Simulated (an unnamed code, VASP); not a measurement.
# TiO2 in VASP and in the unnamed code

Contents of POSCAR:

```
TiO2
1.0
    2.9725861984      0.0000000000      0.0000000000
   -1.4862930992      2.5743351627      0.0000000000
    0.0000000000      0.0000000000     28.9589108368
Ti O
1 2
Direct
    0.0000000000      0.0000000000      0.3107851691
    0.3333333333      0.6666666667      0.3437672042
    0.6666666667      0.3333333333      0.2778031339
```

The input INCAR.step1:

```
SYSTEM = TiO2
PREC     = Accurate       ! precision mode
ENCUT    = 520            ! plane-wave cutoff, eV
EDIFF    = 1E-5           ! SCF threshold, eV
ISMEAR   = 0              ! smearing method
SIGMA    = 0.01           ! smearing width, eV
LREAL    = .False.        ! projectors in reciprocal space
LASPH    = .True.         ! aspherical terms in the spheres
NELM     = 100            ! most SCF steps
ALGO     = Normal         ! electronic algorithm
ISIF     = 2              ! what is computed and relaxed
LWAVE    = .True.         ! write WAVECAR
LCHARG   = .False.        ! write CHGCAR
LDIPOL   = .True.       
IDIPOL   = 3            
DIPOL    = 0.5 0.5 0.311
NBANDS   = 19             ! bands
GGA      = PE             ! functional
```

File INCAR.step2:

```
SYSTEM = TiO2
PREC     = Accurate       ! precision mode
ENCUT    = 520            ! plane-wave cutoff, eV
EDIFF    = 1E-6           ! SCF threshold, eV
ISMEAR   = 0              ! smearing method
SIGMA    = 0.01           ! smearing width, eV
LREAL    = .False.        ! projectors in reciprocal space
LASPH    = .True.         ! aspherical terms in the spheres
NELM     = 100            ! most SCF steps
ALGO     = Normal         ! electronic algorithm
ISIF     = 2              ! what is computed and relaxed
LWAVE    = .False.        ! write WAVECAR
LCHARG   = .False.        ! write CHGCAR
LDIPOL   = .True.       
IDIPOL   = 3            
DIPOL    = 0.5 0.5 0.311
GGA      = PE             ! functional
LHFCALC  = .True.         ! exact exchange
HFSCREEN = 0.2079         ! screening, 1/A
PRECFOCK = Normal       
NBANDS   = 19             ! bands
ISTART   = 1
```

File KPOINTS:

```
Automatic mesh
0
Gamma
  6 6 1
  0 0 0
```

Input for the unnamed code:

```yaml
crystal:
  lattice:
    - [2.9725861984, 0.0, 0.0]
    - [-1.4862930992, 2.5743351627, 0.0]
    - [0.0, 0.0, 28.9589108368]
  atoms:
    - { symbol: Ti, position: [0.0, 0.0, 0.3107851691] }
    - { symbol: O, position: [0.3333333333, 0.6666666667, 0.3437672042] }
    - { symbol: O, position: [0.6666666667, 0.3333333333, 0.2778031339] }
  periodic: [true, true, false]
kpoints:
  mp_grid: { grid: [6, 6, 1] }
  band_path:
    path:
      - [0.0, 0.0, 0.0]
      - [0.5, 0.0, 0.0]
      - [0.3333333333, 0.3333333333, 0.0]
      - [0.145833, 0.151042, 0.0]
    npoints: 1
hamiltonian:
  xc: hse06
scf:
  occupations: { method: fixed }
  n_extra_bands: 4
output:
  forces: true
  stress: true
  eigenvalues: true
```

Alike in both runs: task single point; functional HSE06; k mesh 6 × 6 × 1; no spin polarisation.

```csv
,VASP,unnamed code
version,VASP 6.6.1,unnamed code
potentials or method,"VASP PAW PBE potentials, release 64 (Ti_sv, O)","plane waves, PAW"
plane-wave cutoff (eV),520,420
occupations,"gaussian, width 0.01 eV",fixed
valence electrons in the cell,24,24
```

The unnamed code gave:

- gap on the k mesh at the Fermi level (eV): 4.38
- rms of the force components (eV/Å): 0.131

What did VASP give for the same quantities?

gap on the k mesh at the Fermi level (eV): 4.34; rms of the force components (eV/Å): 0.100.

Atom by atom the forces differ by 0.031 eV/Å (rms over components). The unnamed code's warnings: stress exchange threshold loose, stress scf threshold loose.

Cost of the runs:

|  | VASP | unnamed code |
| --- | --- | --- |
| wall time | not given | 35 s |
| run on | 1 core | 4 threads |
| processor | Intel Xeon Platinum 8259CL (Skylake/Cascade Lake) | Arm Neoverse V2 |
| launch command | `mpirun -np 1 vasp_std > vasp.out` | `dft run input.yaml --threads 4 --pin off --max-ram 5529MiB --backend cpu --events-out ev --progress --plain --runs-dir out` |

Each run was timed once on a shared host, so it is rough. A run may also have computed things that aren't shown. The unnamed code was a development build. These times show the scale of the cost.
